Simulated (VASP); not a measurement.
# Tm2N (Cmmm) in VASP: single point with PBE

Aim: the single point of Tm2N with PBE.

Program: VASP 6.6.1. These are calculated values, not measurements. Logs are shortened: lines on timing, memory, paths and dates and some standing lists are left out, and cuts for length are marked.

**1. The cell of the first run**

The structure is orthorhombic, space group Cmmm (No. 65). Conventional cell: a = 4.725 Å, b = 7.726 Å, c = 3.607 Å, α = 90.00°, β = 90.00°, γ = 90.00°. Within 3.1 Å of Tm (site symmetry m2m) lie 3 N at 2.35 to 2.80 Å and 3 Tm at 2.51 to 3.02 Å. Within 3.1 Å of N (site symmetry mmm) lie 6 Tm at 2.35 to 2.80 Å.

The cell was built from a structure type or drawn by symmetry, and may not be a known phase.

**2. Single point, PBE**

File INCAR:

```
ALGO = Normal ; EDIFF = 1E-7
ENCUT = 520 ; GGA = PE
ISIF = 2 ; ISMEAR = 0
LASPH = True ; LCHARG = True
LELF = True ; LREAL = False
LVHAR = True ; LWAVE = False
NBANDS = 32 ; NELM = 60
PREC = Accurate ; SIGMA = 0.1
```

File KPOINTS:

```
k-points
0
Gamma
  4 4 6
```

File POSCAR:

```
Tm2N
1.0
    2.3624335700     -3.8629715100      0.0000000000
    2.3624335700      3.8629715100      0.0000000000
    0.0000000000      0.0000000000      3.6066471000
Tm N
2 1
Direct
    0.3043572400      0.6956427600      0.0000000000
    0.6956427600      0.3043572400      0.0000000000
    0.0000000000      0.0000000000      0.0000000000
```

Potentials or basis: VASP PAW PBE potentials, release 64 (Tm, N).

The run is started by

```
$ cat potpaw_PBE.64/Tm/POTCAR potpaw_PBE.64/N/POTCAR > POTCAR
$ mpirun -np 1 vasp_std > vasp.out
```

OUTCAR:

```text
EDIFF = 1E-7
   ENCUT = 520
   GGA = PE
   ISIF = 2
   ISMEAR = 0
   LASPH = True
   LREAL = False
   NELM = 60
   PREC = Accurate

 ion  position               nearest neighbor table
   1  0.304  0.696  0.000-   3 2.35   2 2.51   2 2.51   2 3.02
   2  0.696  0.304  0.000-   3 2.35   1 2.51   1 2.51   1 3.02
   3  0.000  0.000  0.000-   1 2.35   2 2.35

  LATTYP: Found a base centered orthorhombic cell.
 ALAT       =     4.7248671400
 B/A-ratio  =     1.6351661943
 C/A-ratio  =     0.7633330193

  Lattice vectors:

 A1 = (   2.3624335700,  -3.8629715100,   0.0000000000)
 A2 = (   2.3624335700,   3.8629715100,   0.0000000000)
 A3 = (   0.0000000000,   0.0000000000,   3.6066471000)

Analysis of symmetry for initial positions (statically):
=====================================================================
 Subroutine PRICEL returns:
 Original cell was already a primitive cell.

 Routine SETGRP: Setting up the symmetry group for a
 base centered orthorhombic supercell.

 Subroutine GETGRP returns: Found  8 space group operations
 (whereof  8 operations were pure point group operations)
 out of a pool of  8 trial point group operations.

The static configuration has the point symmetry D_2h.

Analysis of symmetry for dynamics (positions and initial velocities):
=====================================================================
 Subroutine PRICEL returns:
 Original cell was already a primitive cell.

 Routine SETGRP: Setting up the symmetry group for a
 base centered orthorhombic supercell.

 Subroutine GETGRP returns: Found  8 space group operations
 (whereof  8 operations were pure point group operations)
 out of a pool of  8 trial point group operations.

The dynamic configuration has the point symmetry D_2h.

 Subroutine INISYM returns: Found  8 space group operations
 (whereof  8 operations are pure point group operations),
 and found     1 'primitive' translations

----------------------------------------------------------------------------------------

                                     Primitive cell

  volume of cell :      65.8286

  direct lattice vectors                    reciprocal lattice vectors
     2.362433570 -3.862971510  0.000000000     0.211646163 -0.129434038  0.000000000
     2.362433570  3.862971510  0.000000000     0.211646163  0.129434038  0.000000000
     0.000000000  0.000000000  3.606647100     0.000000000  0.000000000  0.277265830

  length of vectors
     4.528094661  4.528094661  3.606647100     0.248087219  0.248087219  0.277265830

  position of ions in fractional coordinates (direct lattice)
     0.304357240  0.695642760  0.000000000
     0.695642760  0.304357240  0.000000000
     0.000000000  0.000000000  0.000000000

  ion indices of the primitive-cell ions
   primitive index   ion index
                 1           1
                 2           2
                 3           3

----------------------------------------------------------------------------------------

 KPOINTS: k-points

Automatic generation of k-mesh.
 Grid dimensions read from file:
 generate k-points for:    4    4    6

 Generating k-lattice:

  Cartesian coordinates                     Fractional coordinates (reciprocal lattice)
     0.052911541 -0.032358509  0.000000000     0.250000000  0.000000000  0.000000000
     0.052911541  0.032358509  0.000000000     0.000000000  0.250000000  0.000000000
     0.000000000  0.000000000  0.046210972     0.000000000  0.000000000  0.166666667

  Length of vectors
     0.062021805  0.062021805  0.046210972

  Shift w.r.t. Gamma in fractional coordinates (k-lattice)
     0.000000000  0.000000000  0.000000000

 Subroutine IBZKPT returns following result:
 ===========================================

 Found     28 irreducible k-points:

 Following reciprocal coordinates:
            Coordinates               Weight
  0.000000  0.000000  0.000000      1.000000
  0.250000  0.000000  0.000000      4.000000
  0.500000  0.000000  0.000000      2.000000
  0.250000  0.250000  0.000000      2.000000
  0.500000  0.250000  0.000000      4.000000
 -0.250000  0.250000  0.000000      2.000000
[... 16 lines left out ...]
  0.250000  0.000000  0.500000      4.000000
  0.500000  0.000000  0.500000      2.000000
 [... further k-points ...]
   k-points           NKPTS =     28   k-points in BZ     NKDIM =     28   number of bands    NBANDS=     32
   number of dos      NEDOS =    301   number of ions     NIONS =      3
   total plane-waves  NPLWV =  36288
   dimension x,y,z NGX =    36 NGY =   36 NGZ =   28
   dimension x,y,z NGXF=    72 NGYF=   72 NGZF=   56
   ions per type =               2   1
   NGX,Y,Z   is equivalent  to a cutoff of  13.22, 13.22, 12.91 a.u.
   NGXF,Y,Z  is equivalent  to a cutoff of  26.43, 26.43, 25.81 a.u.
 SYSTEM =  unknown system
   PREC   = accura    normal or accurate (medium, high low for compatibility)
   ISTART =      0    job   : 0-new  1-cont  2-samecut
   ICHARG =      2    charge: 1-file 2-atom 10-const
   ISPIN  =      1    spin polarized calculation?
   LNONCOLLINEAR =      F non collinear calculations
   LSORBIT =      F    spin-orbit coupling
   LASPH  =      T    aspherical Exc in radial PAW
   ENCUT  =  520.0 eV  38.22 Ry    6.18 a.u.   8.42  8.42  6.71*2*pi/ulx,y,z
   NELM   =     60;   NELMIN=  2; NELMDL= -5     # of ELM steps
   EDIFF  = 0.1E-06   stopping-criterion for ELM
   LREAL  =      F    real-space projection
   EDIFFG = 0.1E-05   stopping-criterion for IOM
   NSW    =      0    number of steps for IOM
   IBRION =     -1    ionic relax: 0-MD 1-quasi-New 2-CG
   NFREE  =      0    steps in history (QN), initial steepest desc. (CG)
   ISIF   =      2    stress and relaxation
   ISYM   =      2    0-nonsym 1-usesym 2-fastsym
   POTIM  = 0.5000    time-step for ionic-motion
   TEBEG  =    0.0;   TEEND  =   0.0 temperature during run
   PSTRESS=    0.0 pullay stress
   NELECT =      51.0000    total number of electrons
   NUPDOWN=      -1.0000    fix difference up-down
   EMIN   =  10.00;   EMAX   =-10.00  energy-range for DOS
   EFERMI =   0.00;   METHOD = LEGACY
   ISMEAR =     0;   SIGMA  =   0.10  broadening in eV -4-tet -1-fermi 0-gaus
   EFERMI_NEDOS =   21; number of points for ismear=-14 and -15
   IALGO  =     38    algorithm
   IMIX   =      4    mixing-type and parameters
     AMIX     =   0.40;   BMIX     =  1.00
     AMIX_MAG =   1.60;   BMIX_MAG =  1.00
  volume/ion in A,a.u.               =      21.94       148.08
  Fermi-wavevector in a.u.,A,eV,Ry     =   1.503580  2.841355 30.759423  2.260754
  Thomas-Fermi vector in A             =   2.614672
   LORBIT       =      0    0 simple, 1 ext, 2 COOP (PROOUT), +10 PAW based schemes
   GGA     = PE    functional components
   LHFCALC =     F    Hartree Fock is set to
   AEXX    =    0.0000 exact exchange contribution
   IVDW    =     0    specifies the selected vdW correction
   LEPSILON=     F    determine dielectric tensor
   LRPA    =     F    only Hartree local field effects (RPA)
 non-spin polarized calculation
 Gauss-broadening in eV      SIGMA  =   0.10
  energy-cutoff  :      520.00
  volume of cell :       65.83
 maximum number of plane-waves:      1787
 NGX is ok and might be reduce to    36
   NGX = 17   NGY = 17   NGZ = 13

 number of electron      50.9999999 magnetization

 Free energy of the ion-electron system (eV)
  ---------------------------------------------------
  ext. energy  EPLUGINS =         0.00000000
  ---------------------------------------------------
  free energy    TOTEN  =       -14.06530801 eV

  energy without entropy =      -13.96168530  energy(sigma->0) =      -14.01349665

 E-fermi :   2.1140     XC(G=0): -10.3237

 val. band max:        2.1018557880   @ k =   0.2500   0.2500   0.0000
 cond. band min:       2.1270846491   @ k =   0.2500   0.2500   0.1667
 fundamental gap:      0.0252288611
 Fermi energy:         2.1140225242

 k-point     1 :       0.0000    0.0000    0.0000
  band No.  band energies     occupation
      1     -48.0709      2.00000
      2     -47.4175      2.00000
      3     -23.3838      2.00000
      4     -21.3858      2.00000
      5     -21.2992      2.00000
      6     -20.8933      2.00000
[... 24 lines left out ...]
     31       5.0111      0.00000
     32       6.9806      0.00000

 k-point     2 :       0.2500    0.0000    0.0000
  band No.  band energies     occupation
      1     -47.9801      2.00000
      2     -47.5174      2.00000
      3     -23.0281      2.00000
      4     -21.6279      2.00000
      5     -21.1990      2.00000
      6     -20.7880      2.00000
[... 24 lines left out ...]
     31       5.7888      0.00000
     32       6.4491      0.00000

 k-point     3 :       0.5000    0.0000    0.0000
  band No.  band energies     occupation
      1     -47.7751      2.00000
      2     -47.7316      2.00000
      3     -22.2948      2.00000
      4     -22.1878      2.00000
      5     -20.9796      2.00000
      6     -20.9144      2.00000
[... 24 lines left out ...]
     31       5.3823      0.00000
     32       6.6636      0.00000

 k-point     4 :       0.2500    0.2500    0.0000
  band No.  band energies     occupation
      1     -47.7753      2.00000
      2     -47.7314      2.00000
      3     -22.3762      2.00000
      4     -22.0981      2.00000
      5     -20.9807      2.00000
      6     -20.9133      2.00000
[... 24 lines left out ...]
     31       6.0143      0.00000
     32       6.0182      0.00000

 k-point     5 :       0.5000    0.2500    0.0000
  band No.  band energies     occupation
      1     -47.9497      2.00000
      2     -47.5490      2.00000
      3     -23.1110      2.00000
      4     -21.4099      2.00000
      5     -21.1516      2.00000
      6     -21.0908      2.00000
[... 584 lines left out ...]
     31       5.0703      0.00000
     32       6.3896      0.00000

 k-point    22 :       0.0000    0.0000    0.5000
  band No.  band energies     occupation
      1     -48.0603      2.00000
      2     -47.4088      2.00000
      3     -23.3525      2.00000
      4     -21.5966      2.00000
      5     -21.3578      2.00000
      6     -20.8692      2.00000
[... 24 lines left out ...]
     31       5.4236      0.00000
     32       5.7065      0.00000

 k-point    23 :       0.2500    0.0000    0.5000
  band No.  band energies     occupation
      1     -47.9698      2.00000
      2     -47.5084      2.00000
      3     -22.9971      2.00000
      4     -21.5978      2.00000
      5     -21.4853      2.00000
      6     -20.9119      2.00000
[... 24 lines left out ...]
     31       6.0262      0.00000
     32       6.7280      0.00000

 k-point    24 :       0.5000    0.0000    0.5000
  band No.  band energies     occupation
      1     -47.7652      2.00000
      2     -47.7220      2.00000
      3     -22.2640      2.00000
      4     -22.1565      2.00000
      5     -21.2440      2.00000
      6     -21.1649      2.00000
[... 24 lines left out ...]
     31       5.7500      0.00000
     32       7.8114      0.00000

 [... further k-points ...]

------------------------ aborting loop because EDIFF is reached ----------------------------------------

  FORCE on cell =-STRESS in cart. coord.  units (eV):
  Direction    XX          YY          ZZ          XY          YZ          ZX
  --------------------------------------------------------------------------------------
  -------------------------------------------------------------------------------------
  Total        2.2058060     -5.8765407      0.4150529      0.0000000      0.0000000      0.0000000
  in kB       53.6862580   -143.0268511     10.1018109      0.0000000      0.0000000      0.0000000
  external PRESSURE =     -26.4129274 kB  Pullay stress =       0.0000000 kB

 VOLUME and BASIS-vectors are now :
 -----------------------------------------------------------------------------
  energy-cutoff  :      520.00
  volume of cell :       65.83
      direct lattice vectors                 reciprocal lattice vectors
     2.362433570 -3.862971510  0.000000000     0.211646163 -0.129434038  0.000000000
     2.362433570  3.862971510  0.000000000     0.211646163  0.129434038  0.000000000
     0.000000000  0.000000000  3.606647100     0.000000000  0.000000000  0.277265830

 POSITION                                       TOTAL-FORCE (eV/Angst)
 -----------------------------------------------------------------------------------
      2.36243      1.51152      0.00000         0.000000     -0.765428      0.000000
      2.36243     -1.51152      0.00000         0.000000      0.765428     -0.000000
      0.00000      0.00000      0.00000         0.000000      0.000000      0.000000
 -----------------------------------------------------------------------------------
    total drift:                                0.000000     -0.000000     -0.000000

  FREE ENERGIE OF THE ION-ELECTRON SYSTEM (eV)
  ---------------------------------------------------
  free  energy   TOTEN  =       -14.0653080111 eV

  energy  without entropy=      -13.9616852985  energy(sigma->0) =      -14.01349665
```

Run time: 1.9 min. Hardware: 1 thread of Intel Xeon 6975P-C (Granite Rapids), shared host; peak memory 0.22 GiB.

What came out:

| Quantity | Value |
| --- | --- |
| Free energy | -14.0653 eV |
| Pressure | -2.6 GPa |
| Largest force | 0.765 eV/Å |
| Band gap on the k mesh | zero (an odd number of electrons rules out a gap without spin polarisation) |

Forces on the atoms (eV/Å):
```
Tm   0.000 -0.765  0.000
Tm   0.000  0.765  0.000
N    0.000  0.000  0.000
```

Caveat: the k points lie up to 0.39 Å⁻¹ apart, too coarse for converged energies and pressures of a metal; spin-orbit coupling is left out, which moves the levels of the heavy elements; the run has no spin polarisation; semilocal functionals describe open f shells poorly, which spoils levels, moments and volumes.
